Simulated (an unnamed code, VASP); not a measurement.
# Al2O3: VASP beside the unnamed code

INCAR

```
SYSTEM = Al2O3
PREC = Accurate
ENCUT = 600
EDIFF = 1E-6
ISMEAR = 0
SIGMA = 0.05
LREAL = .FALSE.
LASPH = .TRUE.
NELM = 120
ALGO = Normal
ISIF = 2
LWAVE = .FALSE.
LCHARG = .FALSE.
GGA = PS
NBANDS = 20
GGA_COMPAT = .FALSE.
```

KPOINTS

```
regular mesh
0
G
  9 9 9
  0 0 0
```

The input POSCAR:

```
Al2O3
1.0
    1.4551000000      0.8401023767      6.1199333333
   -1.4551000000      0.8401023767      6.1199333333
    0.0000000000     -1.6802047534      6.1199333333
Al O
2 3
Direct
    0.8070662345      0.8070662345      0.8070662345
    0.3067220637      0.3067220637      0.3067220637
    0.9717869623      0.9717869623      0.9717869623
    0.4178883852      0.4178883852      0.4178883852
    0.1935353343      0.1935353343      0.1935353343
```

Input for the unnamed code:

```yaml
crystal:
  lattice:
    - [1.4551, 0.8401023767, 6.1199333333]
    - [-1.4551, 0.8401023767, 6.1199333333]
    - [0.0, -1.6802047534, 6.1199333333]
  atoms:
    - { symbol: Al, position: [0.8070662345, 0.8070662345, 0.8070662345] }
    - { symbol: Al, position: [0.3067220637, 0.3067220637, 0.3067220637] }
    - { symbol: O, position: [0.9717869623, 0.9717869623, 0.9717869623] }
    - { symbol: O, position: [0.4178883852, 0.4178883852, 0.4178883852] }
    - { symbol: O, position: [0.1935353343, 0.1935353343, 0.1935353343] }
basis:
  ecutwfc: 520.0
kpoints:
  mp_grid: { grid: [9, 9, 9] }
hamiltonian:
  xc: pbesol
  pseudopotentials: { kind: paw, paw: { folder: soft_1 } }
scf:
  occupations: { method: gaussian, width: 0.05 }
output:
  forces: true
  stress: true
  eigenvalues: true
```

Alike in both runs: task single point; functional PBEsol; k mesh 9 × 9 × 9; occupations gaussian, width 0.05 eV; no spin polarisation.

|  | VASP | unnamed code |
| --- | --- | --- |
| version | VASP 6.6.1 | unnamed code |
| potentials or method | VASP PAW PBE potentials, release 64 (Al, O), cutoff 600 eV | scalar-relativistic, plane waves, PAW |
| valence electrons in the cell | 24 | 24 |

```tsv
	VASP	unnamed code	unnamed code less VASP
gap on the k mesh at the Fermi level (eV)	4.46	4.44	-0.018
least direct gap on the mesh (eV)	4.46	4.44	-0.018
pressure (GPa)	7.6	7.4	-0.14
traceless stress, the component that is largest in VASP (GPa)	-24.67	-24.26	+0.417
rms of the force components (eV/Å)	0.119	0.118	-0.0003
```

VASP's potentials were made for PBE, not for PBEsol, and the unnamed code warns of the same on its side. Atom by atom the forces differ by 0.001 eV/Å (rms over components).

Time and hardware:

|  | VASP | unnamed code |
| --- | --- | --- |
| wall time | not given | 3.5 s |
| run on | 1 core | 1 thread |
| processor | Intel Xeon 8259CL | Intel Xeon 6975P-C (Granite Rapids) |
| launch command | `mpirun -np 1 vasp_std > vasp.out` | `dft run input.yaml --threads 1 --pin off --max-ram 2048MiB --backend cpu --events-out ev --progress --plain --runs-dir out` |

Each time is that of a single run on a shared host, so it is rough. A time includes anything else that the run computed. The unnamed code was a development build. These times show the scale of the cost.
